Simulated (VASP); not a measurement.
ZnS, 4 atoms in the cell. It takes space group P6_3mc (No. 186, hexagonal). The conventional cell has a = 3.811 Å, b = 3.811 Å, c = 6.234 Å, α = 90.00°, β = 90.00°, γ = 120.00°. Zn (site symmetry 3m) has 4 S at 2.31 to 2.40 Å within 3.1 Å. S (site symmetry 3m) has 4 Zn at 2.31 to 2.40 Å within 3.1 Å. 

| Item | Value |
| --- | --- |
| Program | VASP 6.6.1 |
| Task | elastic constants |
| Functional | PBE |
| Potentials or basis | VASP PAW PBE potentials, release 64 (Zn, S) |
| Cutoff | 600 eV |
| k mesh | 7 × 7 × 4 |
| Occupations | gaussian, width 0.01 eV |
| Spin | no spin polarisation |
| Dipole correction | no |
| Ions in elastic constants | relaxed |
| Further INCAR settings | ALGO = Normal; EDIFF = 1e-08; IBRION = 6; POTIM = 0.015; NSW = 1; ISIF = 3 |

Potentials or basis: VASP PAW PBE potentials, release 64 (Zn, S).

Command:

```sh
$ cat potpaw_PBE.64/Zn/POTCAR potpaw_PBE.64/S/POTCAR > POTCAR
$ mpirun -np 1 vasp_std > vasp.out
```

Hardware: 1 thread of Intel(R) Xeon(R) Platinum 8488C (Sapphire Rapids), on a shared host.

Estimate the wall time of this run.

Wall time 28 min on 1 thread of Intel(R) Xeon(R) Platinum 8488C (Sapphire Rapids) (shared host), peak memory 0.42 GiB. Counts: scf iterations 254, k points 24.
